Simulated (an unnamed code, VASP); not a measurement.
**Al16NiN16: VASP beside the unnamed code**

The input POSCAR:

```
Al16NiN16
1.0
    6.2595139100      0.0000000600      0.0000000000
   -3.1297570100      5.4208980300      0.0000000000
    0.0000000000      0.0000000000     10.0348065900
Al N Ni
16 16 1
Direct
    0.3660731900      0.1835770500      0.2459992800
    0.1662339400      0.3343466300      0.4968008100
    0.3280646800      0.1645844400      0.7479647900
    0.1663969300      0.3346987100      0.9984993900
    0.3323965000      0.6667296900      0.2514465600
    0.1662448800      0.8329963800      0.4968002100
    0.3324197400      0.6667533100      0.7460410100
    0.1664146700      0.8327835700      0.9984933000
    0.8155570500      0.1835789000      0.2459019400
    0.6658578700      0.3335202500      0.5102272700
    0.8346273000      0.1645796000      0.7479836100
    0.6657265400      0.3333938900      0.9816252800
    0.8155647400      0.6330485600      0.2458140400
    0.6648543000      0.8329836400      0.4968002000
    0.8346322000      0.6711568800      0.7480033000
    0.6644339000      0.8327653100      0.9984850400
    0.3428852700      0.1719969200      0.4471316300
    0.1708081300      0.3435663300      0.1914644800
    0.3284598500      0.1647729500      0.9409814200
    0.1654376700      0.3327798300      0.6902096700
    0.3324338100      0.6667652100      0.4431619600
    0.1708211600      0.8283023400      0.1914423300
    0.3323990900      0.6667342600      0.9392580900
    0.1654384900      0.8337536700      0.6902160300
    0.8272562400      0.1719568900      0.4470813200
    0.6656617600      0.3333357200      0.1726438900
    0.8343910200      0.1647743500      0.9410091900
    0.6658002700      0.3334652000      0.7032644000
    0.8272923600      0.6564702600      0.4470291500
    0.6555204100      0.8282897000      0.1914121600
    0.8343909000      0.6706957100      0.9410367600
    0.6664106400      0.8337505800      0.6902245500
   -0.0009900000      0.0000224500      0.2808099500
```

Contents of INCAR.step1:

```
PREC     = Accurate       # precision mode
ENCUT    = 520            # plane-wave cutoff, eV
EDIFF    = 1E-5           # SCF threshold, eV
ISMEAR   = -1             # smearing method
SIGMA    = 0.01           # smearing width, eV
LREAL    = Auto         
LASPH    = T              # aspherical terms in the spheres
NELM     = 120            # most SCF steps
ALGO     = Normal         # electronic algorithm
ISIF     = 2              # what is computed and relaxed
LWAVE    = T              # write WAVECAR
LCHARG   = F              # write CHGCAR
NBANDS   = 91             # bands
GGA      = PE             # functional
GGA_COMPAT= F
```

INCAR.step2

```
PREC     = Accurate       # precision mode
ENCUT    = 520            # plane-wave cutoff, eV
EDIFF    = 1E-6           # SCF threshold, eV
ISMEAR   = -1             # smearing method
SIGMA    = 0.01           # smearing width, eV
LREAL    = Auto         
LASPH    = T              # aspherical terms in the spheres
NELM     = 120            # most SCF steps
ALGO     = Normal         # electronic algorithm
ISIF     = 2              # what is computed and relaxed
LWAVE    = F              # write WAVECAR
LCHARG   = F              # write CHGCAR
GGA      = PE             # functional
LHFCALC  = T              # exact exchange
AEXX     = 0.25           # exact-exchange fraction
PRECFOCK = Fast         
NBANDS   = 91             # bands
ISTART   = 1            
GGA_COMPAT= F
```

Contents of KPOINTS:

```
regular mesh
0
Gamma
  1 1 1
```

Input for the unnamed code:

```yaml
crystal:
  lattice:
    - [6.25951391, 6.0e-08, 0.0]
    - [-3.12975701, 5.42089803, 0.0]
    - [0.0, 0.0, 10.03480659]
  atoms:
    - { symbol: Al, position: [0.36607319, 0.18357705, 0.24599928] }
    - { symbol: Al, position: [0.16623394, 0.33434663, 0.49680081] }
    - { symbol: "N", position: [0.34288527, 0.17199692, 0.44713163] }
    - { symbol: "N", position: [0.17080813, 0.34356633, 0.19146448] }
    - { symbol: Al, position: [0.32806468, 0.16458444, 0.74796479] }
    - { symbol: Al, position: [0.16639693, 0.33469871, 0.99849939] }
    - { symbol: "N", position: [0.32845985, 0.16477295, 0.94098142] }
    - { symbol: "N", position: [0.16543767, 0.33277983, 0.69020967] }
    - { symbol: Al, position: [0.3323965, 0.66672969, 0.25144656] }
    - { symbol: Al, position: [0.16624488, 0.83299638, 0.49680021] }
    - { symbol: "N", position: [0.33243381, 0.66676521, 0.44316196] }
    - { symbol: "N", position: [0.17082116, 0.82830234, 0.19144233] }
    - { symbol: Al, position: [0.33241974, 0.66675331, 0.74604101] }
    - { symbol: Al, position: [0.16641467, 0.83278357, 0.9984933] }
    - { symbol: "N", position: [0.33239909, 0.66673426, 0.93925809] }
    - { symbol: "N", position: [0.16543849, 0.83375367, 0.69021603] }
    - { symbol: Al, position: [0.81555705, 0.1835789, 0.24590194] }
    - { symbol: Al, position: [0.66585787, 0.33352025, 0.51022727] }
    - { symbol: "N", position: [0.82725624, 0.17195689, 0.44708132] }
    - { symbol: "N", position: [0.66566176, 0.33333572, 0.17264389] }
    - { symbol: Al, position: [0.8346273, 0.1645796, 0.74798361] }
    - { symbol: Al, position: [0.66572654, 0.33339389, 0.98162528] }
    - { symbol: "N", position: [0.83439102, 0.16477435, 0.94100919] }
    - { symbol: "N", position: [0.66580027, 0.3334652, 0.7032644] }
    - { symbol: Al, position: [0.81556474, 0.63304856, 0.24581404] }
    - { symbol: Al, position: [0.6648543, 0.83298364, 0.4968002] }
    - { symbol: "N", position: [0.82729236, 0.65647026, 0.44702915] }
    - { symbol: "N", position: [0.65552041, 0.8282897, 0.19141216] }
    - { symbol: Al, position: [0.8346322, 0.67115688, 0.7480033] }
    - { symbol: Al, position: [0.6644339, 0.83276531, 0.99848504] }
    - { symbol: "N", position: [0.8343909, 0.67069571, 0.94103676] }
    - { symbol: "N", position: [0.66641064, 0.83375058, 0.69022455] }
    - { symbol: Ni, position: [-0.00099, 2.245e-05, 0.28080995] }
basis:
  ecutwfc: 420
  xc_grid: 2
hamiltonian:
  xc: pbe0
  pseudopotentials: { kind: paw, paw: { folder: soft_1 } }
kpoints:
  mp_grid: { grid: [1, 1, 1] }
scf:
  occupations: { method: fermi_dirac, width: 0.01 }
  max_iter: 120
output:
  forces: true
  eigenvalues: true
checkpoint:
  write: "../q0.top.pbe0.run"
  compress: false
  write_wavefunctions: false
  write_every: 100000
```

Alike in both runs: task single point; functional PBE0; k mesh 1 × 1 × 1; occupations fermi-dirac, width 0.01 eV; no spin polarisation.

```csv
,VASP,unnamed code
version,VASP 6.6.1,unnamed code
potentials or method,"VASP PAW PBE potentials, release 64 (Al, N, Ni)",plane-wave PAW DFT
plane-wave cutoff (eV),520,420
valence electrons in the cell,138,146
```

VASP gave:

* gap on the k mesh at the Fermi level (eV): 3.61
* rms of the force components (eV/Å): 0.081

What did the unnamed code give for the same quantities?

gap on the k mesh at the Fermi level (eV): 3.56; rms of the force components (eV/Å): 0.099.

VASP's potentials hold 138 valence electrons a cell and the unnamed code's 146, so a difference there can come from the potentials and not from the codes.

Run times:

|  | VASP | unnamed code |
| --- | --- | --- |
| wall time | not given | 4.7 s |
| run on | 1 core | 8 threads |
| processor | Intel Xeon 8259CL | Intel Xeon 6975P-C (Granite Rapids) |
| launch command | `mpirun -np 1 vasp_gam > vasp.out` | `dft run input.yaml --threads 8 --pin off --max-ram 18841MiB --backend cpu --events-out ev --progress --plain --runs-dir out` |

Each run was timed once on a shared host, so it is rough. A run may also have computed things that aren't shown. The unnamed code was a development build.
